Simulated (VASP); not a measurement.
# TiO: single point with LDA

The system is TiO.

```xyz
10
Lattice="4.5603 -2.0426 0.0065 4.5603 2.0426 0.0065 -1.7143 0.0000 5.4441" Properties=species:S:1:pos:R:3 pbc="T T T"
Ti   -0.8572    0.0000    2.7220
Ti    2.7567    0.0000    0.9173
Ti    4.6496    0.0000    4.5398
Ti    2.0035    0.0000    3.6885
Ti    5.4028    0.0000    1.7686
O     0.9534    0.0000    1.8618
O     6.4529    0.0000    3.5953
O     0.1109    0.0000    4.5277
O     7.2954    0.0000    0.9295
O     4.5603    0.0000    0.0065
```

- Program: VASP 6.6.1
- Task: single point
- Functional: LDA
- Potentials or basis: VASP PAW LDA potentials, release 64 (Ti_sv, O)
- Cutoff: 600 eV
- k mesh: 6 × 6 × 4
- Occupations: gaussian, width 0.1 eV
- Spin: no spin polarisation
- Dipole correction: no
- Further INCAR settings: ALGO = Normal; EDIFF = 1e-06; NBANDS = 56

* Pressure: 0.9 GPa
* Largest force: 0.039 eV/Å
* Band gap on the k mesh: zero (bands 45 and 46 overlap by 1.06 eV)

Forces in eV/Å, atoms in the order of the input:
```
Ti   0.000  0.000  0.000
Ti   0.009  0.000  0.016
Ti  -0.009  0.000 -0.016
Ti   0.020  0.000 -0.033
Ti  -0.020  0.000  0.033
O   -0.010  0.000 -0.020
O    0.010  0.000  0.020
O   -0.038  0.000  0.003
O    0.038  0.000 -0.003
O    0.000  0.000  0.000
```

Levels at points of the mesh, in eV from the Fermi level:
```csv
k point,band 42,band 43,band 44,band 45,band 46,band 47,band 48,band 49
"(0.00, 0.00, 0.00)",-2.36,-0.90,-0.42,-0.37,-0.29,0.37,0.74,1.09
"(0.50, 0.00, 0.00)",-1.06,-0.96,-0.55,-0.16,0.79,0.81,0.90,1.73
"(0.50, 0.50, 0.00)",-2.37,-2.30,-1.36,-0.01,0.30,0.54,0.67,1.03
"(0.00, 0.00, 0.50)",-1.51,-0.68,-0.50,-0.32,-0.19,0.45,0.74,0.85
"(0.50, 0.00, 0.50)",-1.18,-0.69,-0.48,0.63,0.83,1.22,1.25,1.33
"(0.50, 0.50, 0.50)",-1.77,-1.63,-1.28,-0.90,-0.43,-0.09,0.93,1.05
```

Run time: 14 min on 1 thread of Intel Xeon 8259CL, with other jobs on the host, peak memory 0.37 GiB.

Caveat: semilocal functionals often make such compounds metallic where correlation or magnetic order opens a gap, which also shifts bond lengths.
